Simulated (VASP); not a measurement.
# GaAs (R3m) in VASP: settings compared, part 2 of 2

VASP 6.6.1. The steps go on from the part before.

## 5. Single point, r2SCAN (epitaxial 111 strain -4.0%)

Contents of POSCAR:

```
GaAs
1.0
    0.1100864723      2.8298481639      2.8298481639
    2.8298481639      0.1100864723      2.8298481639
    2.8298481639      2.8298481639      0.1100864723
Ga As
1 1
Direct
    0.0028271309      0.0028271309      0.0028271309
    0.2471728691      0.2471728691      0.2471728691
```

Contents of INCAR.step1:

```
PREC = Accurate
ENCUT = 520
ISMEAR = 0
SIGMA = 0.01
LREAL = False
LASPH = True
NELM = 60
NBANDS = 16
GGA = PE
ALGO = Normal
EDIFF = 1E-4
LWAVE = True
LCHARG = False
```

Contents of INCAR.step2:

```
PREC = Accurate
ENCUT = 520
EDIFF = 1E-6
ISMEAR = 0
SIGMA = 0.01
LREAL = False
LASPH = True
NELM = 60
ALGO = Normal
ISIF = 2
LWAVE = False
LCHARG = False
METAGGA = R2SCAN
LMIXTAU = True
NBANDS = 16
ISTART = 1
```

Contents of KPOINTS:

```
regular mesh
0
Gamma
  8 8 8
```

Potentials or basis: VASP PAW PBE potentials, release 64 (Ga_d, As).

Launch:

```bash
$ cat potpaw_PBE.64/Ga_d/POTCAR potpaw_PBE.64/As/POTCAR > POTCAR
$ cp INCAR.step1 INCAR
$ mpirun -np 1 vasp_std > vasp.out
$ cp INCAR.step2 INCAR
$ mpirun -np 1 vasp_std > vasp.out
```

OUTCAR:

```text
PREC = Accurate
   ENCUT = 520
   EDIFF = 1E-6
   ISMEAR = 0
   LREAL = False
   LASPH = True
   NELM = 60
   ISIF = 2
   METAGGA = R2SCAN
   ISTART = 1

 ion  position               nearest neighbor table
   1  0.003  0.003  0.003-   2 2.39   2 2.39   2 2.39   2 2.44
   2  0.247  0.247  0.247-   1 2.39   1 2.39   1 2.39   1 2.44

  LATTYP: Found a trigonal (rhomboedric) cell.
 ALAT       =     4.0035234847
 COS(alpha) =     0.5384944333

  Lattice vectors:

 A1 = (   0.1100864723,   2.8298481639,   2.8298481639)
 A2 = (   2.8298481639,   0.1100864723,   2.8298481639)
 A3 = (   2.8298481639,   2.8298481639,   0.1100864723)

Analysis of symmetry for initial positions (statically):
=====================================================================
 Subroutine PRICEL returns:
 Original cell was already a primitive cell.

 Routine SETGRP: Setting up the symmetry group for a
 trigonal (rhombohedral) supercell.

 Subroutine GETGRP returns: Found  6 space group operations
 (whereof  6 operations were pure point group operations)
 out of a pool of 12 trial point group operations.

The static configuration has the point symmetry C_3v.

Analysis of symmetry for dynamics (positions and initial velocities):
[... 155 lines left out ...]
  ---------------------------------------------------
  free energy    TOTEN  =       -26.96555662 eV

  energy without entropy =      -26.96555662  energy(sigma->0) =      -26.96555662

 E-fermi :   4.5307     XC(G=0): -10.5340

 val. band max:        4.4400549044   @ k =   0.0000   0.0000   0.0000
 cond. band min:       5.5071393885   @ k =   0.0000   0.0000   0.0000
 fundamental gap:      1.0670844841
 Fermi energy:         4.5307092125

 k-point     1 :       0.0000    0.0000    0.0000
  band No.  band energies     occupation
      1     -11.1115      2.00000
      2     -11.1115      2.00000
      3     -11.1099      2.00000
      4     -11.0057      2.00000
      5     -11.0057      2.00000
      6      -9.4085      2.00000
[... 433 lines left out ...]
      3     -11.0862      2.00000
      4     -11.0061      2.00000
      5     -11.0052      2.00000
      6      -8.2090      2.00000
[... 8 lines left out ...]
     15      14.3762      0.00000
     16      15.7150      0.00000

 [... further k-points ...]
[... 5 lines left out ...]
  --------------------------------------------------------------------------------------
  -------------------------------------------------------------------------------------
  Total        1.4708353      1.4708353      1.4708353     -0.7133005     -0.7133005     -0.7133005
  in kB       55.2145417     55.2145417     55.2145417    -26.7770009    -26.7770009    -26.7770009
  external PRESSURE =      55.2145417 kB  Pullay stress =       0.0000000 kB

 VOLUME and BASIS-vectors are now :
 -----------------------------------------------------------------------------
  energy-cutoff  :      520.00
  volume of cell :       42.68
      direct lattice vectors                 reciprocal lattice vectors
     0.110086472  2.829848164  2.829848164    -0.187347265  0.180332007  0.180332007
     2.829848164  0.110086472  2.829848164     0.180332007 -0.187347265  0.180332007
     2.829848164  2.829848164  0.110086472     0.180332007  0.180332007 -0.187347265

 POSITION                                       TOTAL-FORCE (eV/Angst)
 -----------------------------------------------------------------------------------
      0.01631      0.01631      0.01631        -0.002442     -0.002442     -0.002442
      1.42613      1.42613      1.42613         0.002442      0.002442      0.002442
 -----------------------------------------------------------------------------------
    total drift:                               -0.001161     -0.001161     -0.001161

  FREE ENERGIE OF THE ION-ELECTRON SYSTEM (eV)
  ---------------------------------------------------
  free  energy   TOTEN  =       -26.9655566168 eV

  energy  without entropy=      -26.9655566168  energy(sigma->0) =      -26.96555662
```

Wall time 5.1 min (1 thread of Intel Xeon 8259CL, shared host); peak memory 0.2 GiB.

What came out:

| Item | Value |
| --- | --- |
| Free energy | -26.9656 eV |
| Pressure | 5.5 GPa |
| Largest force | 0.004 eV/Å |
| Band gap on the k mesh | 1.07 eV |

Forces on the atoms (eV/Å):
```
Ga  -0.002 -0.002 -0.002
As   0.002  0.002  0.002
```

Caveat: the cell differs from its parent crystal (epitaxial 111 strain -4.0%); the cell stands under pressure; the PAW data sets were made with another functional, which shifts forces and pressure a little. A k mesh can miss the band edges.

## 6. Overview

```tsv
level	cell	k mesh	smearing	gap on the mesh (eV)	pressure (GPa)	largest force (eV/Å)
PBE	a = 4.004 Å, angles 57.4°, 2 atoms, epitaxial 111 strain -4.0%	4 × 4 × 4	gaussian 0.01 eV	0.59	8.8	0.01
PBE	a = 4.004 Å, angles 57.4°, 2 atoms, epitaxial 111 strain -4.0%	8 × 8 × 8	fermi-dirac 0.02 eV	0.61	8.4	0.05
PBE	a = 4.020 Å, angles 62.4°, 2 atoms, epitaxial 111 strain +4.0%	8 × 8 × 8	fermi-dirac 0.02 eV	0.31	-0.9	0.06
r2SCAN	a = 4.004 Å, angles 57.4°, 2 atoms, epitaxial 111 strain -4.0%	8 × 8 × 8	gaussian 0.01 eV	1.07	5.5	-
```

Alike in all rows: task single point; potentials or basis VASP PAW PBE potentials, release 64 (Ga_d, As); no spin polarisation; cutoff (eV) 520.

Caveats: some runs use coarse meshes; the cell stands under pressure (at least some runs); the PAW data sets were made with another functional, which shifts forces and pressure a little (at least some runs).

Total energies depend on the potentials used, so only differences within one code and one set of settings carry meaning.
